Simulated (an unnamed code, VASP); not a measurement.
**EuI3 in VASP and in the unnamed code**

File INCAR:

```
  ALGO = Normal
  EDIFF = 1E-6
  ENCUT = 520
  GGA = PE
  ISIF = 2
  ISMEAR = 0
  LASPH = True
  LCHARG = False
  LREAL = False
  LWAVE = False
  NBANDS = 27
  NELM = 80
  PREC = Accurate
  SIGMA = 0.05
```

File KPOINTS:

```
k-points
0
Gamma
  8 8 8
```

File POSCAR:

```
EuI3
1.0
    0.0000000000      4.1678018751      4.1678018751
    4.1678018751      0.0000000000      4.1678018751
    4.1678018751      4.1678018751      0.0000000000
Eu I
1 3
Direct
    0.0000000000      0.0000000000      0.0000000000
    0.5000000000      0.5000000000      0.5000000000
    0.2500000000      0.2500000000      0.2500000000
    0.7500000000      0.7500000000      0.7500000000
```

Input for the unnamed code:

```yaml
crystal:
  lattice:
    - [0.0, 4.1678018751, 4.1678018751]
    - [4.1678018751, 0.0, 4.1678018751]
    - [4.1678018751, 4.1678018751, 0.0]
  atoms:
    - { symbol: Eu, position: [0.0, 0.0, 0.0] }
    - { symbol: I, position: [0.5, 0.5, 0.5] }
    - { symbol: I, position: [0.25, 0.25, 0.25] }
    - { symbol: I, position: [0.75, 0.75, 0.75] }
basis:
  ecutwfc: 420
  ecutrho_ratio: 4
kpoints:
  mp_grid: { grid: [8, 8, 8] }
hamiltonian:
  xc: pbe
scf:
  occupations: { method: gaussian, width: 0.05 }
output:
  forces: true
  stress: true
  eigenvalues: true
```

Alike in both runs: task single point; functional PBE; k mesh 8 × 8 × 8; occupations gaussian, width 0.05 eV; no spin polarisation.

```csv
,VASP,unnamed code
version,VASP 6.6.1,unnamed code
potentials or method,"VASP PAW PBE potentials, release 64 (Eu, I)","scalar-relativistic, plane waves, PAW"
plane-wave cutoff (eV),520,420
valence electrons in the cell,38,68
```

```tsv
	VASP	unnamed code	unnamed code less VASP
gap on the k mesh at the Fermi level (eV)	0.10	0.10	-0.001
least direct gap on the mesh (eV)	0.10	0.10	-0.001
pressure (GPa)	-1.5	-1.5	+0.06
```

With one functional, cell and mesh, what is left measures potentials, basis and numerics. VASP's potentials hold 38 valence electrons a cell and the unnamed code's 68, so a difference there can come from the potentials and not from the codes.

Spin-orbit coupling is off throughout.

How long it took:

|  | VASP | unnamed code |
| --- | --- | --- |
| wall time | not given | 4.9 s |
| run on | 1 core | 2 threads |
| processor | Intel Xeon 8259CL | Arm Neoverse V2 |
| launch command | `mpirun -np 1 vasp_std > vasp.out` | `dft run input.yaml --threads 2 --pin off --max-ram 2662MiB --backend cpu --events-out ev --progress --plain --runs-dir out` |

Each run was timed once on a shared host, so it is rough. A time includes anything else that the run computed. The unnamed code was a development build. These times show the scale of the cost.
